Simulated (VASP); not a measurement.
Al, 1 atom in the cell. The structure is cubic, space group Fm-3m (No. 225). Conventional cell: a = 4.108 Å, b = 4.108 Å, c = 4.108 Å, α = 90.00°, β = 90.00°, γ = 90.00°. Within 3.8 Å of Al (site symmetry m-3m) lie 12 Al at 2.91 Å. 

| Property | Result |
| --- | --- |
| Program | VASP 6.6.1 |
| Task | single point |
| Functional | r2SCAN |
| Potentials or basis | VASP PAW PBE potentials, release 64 (Al) |
| Cutoff | 550 eV |
| k mesh | 18 × 18 × 18 |
| Occupations | gaussian, width 0.1 eV |
| Spin | no spin polarisation |
| Dipole correction | no |
| Further INCAR settings | ALGO = Normal; EDIFF = 1e-06; NBANDS = 8 |

Potentials or basis: VASP PAW PBE potentials, release 64 (Al).

The run is started by

```console
$ cat potpaw_PBE.64/Al/POTCAR > POTCAR
$ cp INCAR.step1 INCAR
$ mpirun -np 1 vasp_std > vasp.out
$ cp INCAR.step2 INCAR
$ mpirun -np 1 vasp_std > vasp.out
```

Hardware: 1 thread of Intel Xeon 8481C (shared host).

**Question.** How long does it take, and how much memory?

**Answer.** Wall time 60 s on 1 thread of Intel Xeon 8481C, with other jobs on the host, peak memory 0.15 GiB. Counts: k points 195.
